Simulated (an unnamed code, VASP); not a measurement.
# CdI2 in VASP and in the unnamed code

The input INCAR:

```
SYSTEM = CdI2
PREC = Accurate
ENCUT = 500
EDIFF = 1E-6
ISMEAR = 0
SIGMA = 0.01
LREAL = .False.
LASPH = .True.
NELM = 120
ALGO = Normal
ISIF = 2
LWAVE = .False.
LCHARG = .False.
GGA = PE
NBANDS = 20
GGA_COMPAT = .False.
```

The input KPOINTS:

```
Automatic mesh
0
Gamma
  6 6 4
  0 0 0
```

The input POSCAR:

```
CdI2
1.0
    4.2440000000      0.0000000000      0.0000000000
   -2.1220000000      3.6754120000      0.0000000000
    0.0000000000      0.0000000000      6.8590000000
Cd I
1 2
Direct
    0.0000000000      0.0000000000      0.0000000000
    0.3333333333      0.6666666667      0.2492000000
    0.6700676459      0.3401352919      0.7508000000
```

Input for the unnamed code:

```yaml
crystal:
  lattice:
    - [4.244, 0.0, 0.0]
    - [-2.122, 3.675412, 0.0]
    - [0.0, 0.0, 6.859]
  atoms:
    - { symbol: Cd, position: [0.0, 0.0, 0.0] }
    - { symbol: I, position: [0.3333333333333333, 0.6666666666666666, 0.2492] }
    - { symbol: I, position: [0.6700676459310321, 0.34013529186206426, 0.7508] }
basis:
  ecutwfc: 550.0
kpoints:
  mp_grid:
    grid: [6, 6, 4]
hamiltonian:
  xc: pbe
scf:
  convergence:
    dr2_threshold: 1.0e-10
  occupations:
    method: fixed
output:
  forces: true
```

Alike in both runs: task single point; functional PBE; k mesh 6 × 6 × 4; no spin polarisation.

|  | VASP | unnamed code |
| --- | --- | --- |
| version | VASP 6.6.1 | unnamed code |
| potentials or method | VASP PAW PBE potentials, release 64 (Cd, I), cutoff 500 eV | plane waves, PAW |
| occupations | gaussian, width 0.01 eV | fixed |
| valence electrons in the cell | 26 | 54 |

The unnamed code gave:

| Property | Result |
| --- | --- |
| rms of the force components (eV/Å) | 0.060 |

Q: What did VASP give for the same quantities?

A: rms of the force components (eV/Å): 0.070.

Atom by atom the forces differ by 0.010 eV/Å (rms over components). VASP's potentials hold 26 valence electrons a cell and the unnamed code's 54, so a difference there can come from the potentials and not from the codes.

Neither program's run includes spin-orbit coupling.
